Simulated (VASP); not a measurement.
Here is a VASP 6.6.1 calculation.

Contents of POSCAR:

```
MgSe
1.0
    2.0959613049      1.2101038236      3.4227069163
   -2.0959613049      1.2101038236      3.4227069163
    0.0000000000     -2.4202076472      3.4227069163
Mg Se
1 1
Direct
    1.0412145088      1.0412145088      1.0412145088
    0.2912184912      0.2912184912      0.2912184912
```

INCAR.step1

```
ALGO = Normal
EDIFF = 1E-5
ENCUT = 660
GGA = PE
GGA_COMPAT = False
ISMEAR = -1
LASPH = True
LCHARG = False
LREAL = False
LWAVE = True
NBANDS = 11
NELM = 120
PREC = Accurate
SIGMA = 0.03
```

Contents of INCAR.step2:

```
ALGO = Normal
BPARAM = 11.95
CPARAM = 0.0093
EDIFF = 1E-6
ENCUT = 660
GGA_COMPAT = False
ISIF = 2
ISMEAR = -1
ISTART = 1
IVDW_NL = 2
LASPH = True
LCHARG = False
LMIXTAU = True
LREAL = False
LUSE_VDW = True
LWAVE = False
METAGGA = R2SCAN
NBANDS = 11
NELM = 120
PREC = Accurate
SIGMA = 0.03
```

File KPOINTS:

```
k-points
0
Gamma
  6 6 6
```

Potentials or basis: VASP PAW PBE potentials, release 64 (Mg, Se).

Run with:

```console
$ cat potpaw_PBE.64/Mg/POTCAR potpaw_PBE.64/Se/POTCAR > POTCAR
$ cp INCAR.step1 INCAR
$ mpirun -np 1 vasp_std > vasp.out
$ cp INCAR.step2 INCAR
$ mpirun -np 1 vasp_std > vasp.out
```

(1) Predict the band gap on the k mesh.

(2) What does it give for the pressure?

Results:

(1) 3.30 eV, direct.

(2) -0.2 GPa.

Caveat: the PAW data sets were made with another functional, which shifts forces and pressure a little.

The VASP run behind this (2 atoms in its input) needed 1.9 min on one MPI rank of AMD EPYC 7R13 (Zen 3). The host was shared with other jobs, which can slow a run.
